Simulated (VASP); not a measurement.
Wanted: the native input for a VASP 6.6.1 run.

| Quantity | Value |
| --- | --- |
| Task | single point |
| Functional | PBE |
| Potentials or basis | VASP PAW PBE potentials, release 64 (Ag, Cl) |
| Cutoff | 500 eV |
| k mesh | 8 × 8 × 8 |
| Occupations | gaussian, width 0.05 eV |
| Spin | no spin polarisation |
| Dipole correction | no |
| Further INCAR settings | ALGO = Normal; EDIFF = 1e-06; NBANDS = 16 |

The structure of AgCl lies in POSCAR:

```
AgCl
1.0
    0.0000000000      2.7731500000      2.7731500000
    2.7731500000      0.0000000000      2.7731500000
    2.7731500000      2.7731500000      0.0000000000
Ag Cl
1 1
Direct
    0.5000000000      0.5000000000      0.5000000000
    0.0405675856     -0.0405675856     -0.1217027568
```

This cell differs from its parent crystal: atom 2 (Cl) moved by (-0.450, -0.225) A along x and y.

These files were run (other wordings do the same):

INCAR

```
  PREC = Accurate
  ENCUT = 500
  EDIFF = 1E-6
  ISMEAR = 0
  SIGMA = 0.05
  LREAL = False
  LASPH = True
  NELM = 120
  ALGO = Normal
  ISIF = 2
  LWAVE = False
  LCHARG = False
  GGA = PE
  NBANDS = 16
  GGA_COMPAT = False
```

KPOINTS

```
regular mesh
0
Gamma
  8 8 8
```

Potentials or basis: VASP PAW PBE potentials, release 64 (Ag, Cl).

The run is started by

```bash
$ cat potpaw_PBE.64/Ag/POTCAR potpaw_PBE.64/Cl/POTCAR > POTCAR
$ mpirun -np 1 vasp_std > vasp.out
```

It gave:

| Quantity | Value |
| --- | --- |
| Pressure | 6.2 GPa |
| Largest force | 1.262 eV/Å |
| Band gap on the k mesh | 0.91 eV (least direct gap 1.76 eV) |

Caveat: the cell differs from its parent crystal (atom 2 (Cl) moved by (-0.450, -0.225) A along x and y); the stress differs along the axes, from 2 to 13 GPa; forces of over 1 eV/Å act on the atoms, so gaps and moduli don't describe the material at rest.

Run time: 74 s on 1 thread of Intel(R) Xeon(R) Platinum 8488C (Sapphire Rapids) (shared host), peak memory 0.23 GiB.
